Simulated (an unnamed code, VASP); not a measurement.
MgBPS4 in VASP and in the unnamed code

```
Mg B P S
1.0
     0.00000    4.04049    4.04049
     4.04049    0.00000    4.04049
     4.04049    4.04049    0.00000
Mg B P S
1 1 1 4
Direct
  0.75000 0.75000 0.75000
  0.25000 0.25000 0.25000
  0.50000 0.50000 0.50000
  0.36738 0.89786 0.36738
  0.36738 0.36738 0.36738
  0.89786 0.36738 0.36738
  0.36738 0.36738 0.89786
```

Alike in both runs: task relaxation of cell and atoms; functional PBE; k mesh 4 × 4 × 4; occupations gaussian, width 0.1 eV; no spin polarisation.

|  | VASP | unnamed code |
| --- | --- | --- |
| version | VASP 6.6.1 | unnamed code |
| potentials or method | VASP PAW PBE potentials, release 64 (Mg, B, P, S), cutoff 600 eV | scalar-relativistic, plane waves, PAW |
| valence electrons in the cell | 34 | 42 |

|  | VASP | unnamed code | unnamed code less VASP |
| --- | --- | --- | --- |
| gap on the k mesh at the Fermi level, each at its own relaxed structure (eV) | none | none | - |
| relaxed volume (Å³/atom) | 28.90 | 28.82 | -0.078 |
| relaxed length of the cell vector where the two differ most in proportion (Å) | 6.589 | 6.583 | -0.0059 |

A gap of «none» marks a metal or a gap that the smearing closes. VASP's potentials hold 34 valence electrons a cell and the unnamed code's 42, so a difference there can come from the potentials and not from the codes.

Noted on VASP's run: the volume moved by over 15 %.

Run times:

- unnamed code: 17 s of wall time on 1 thread of an Intel Xeon Platinum 8375C (Ice Lake), started by `dft run input.yaml --threads 1 --pin off --max-ram 2048MiB --backend cpu --events-out ev --progress --plain --runs-dir out`.

Each time is that of a single run on a shared host, so it is rough. The unnamed code's time covers its whole relaxation, of 6 steps. The unnamed code was a development build. These times show the scale of the cost.
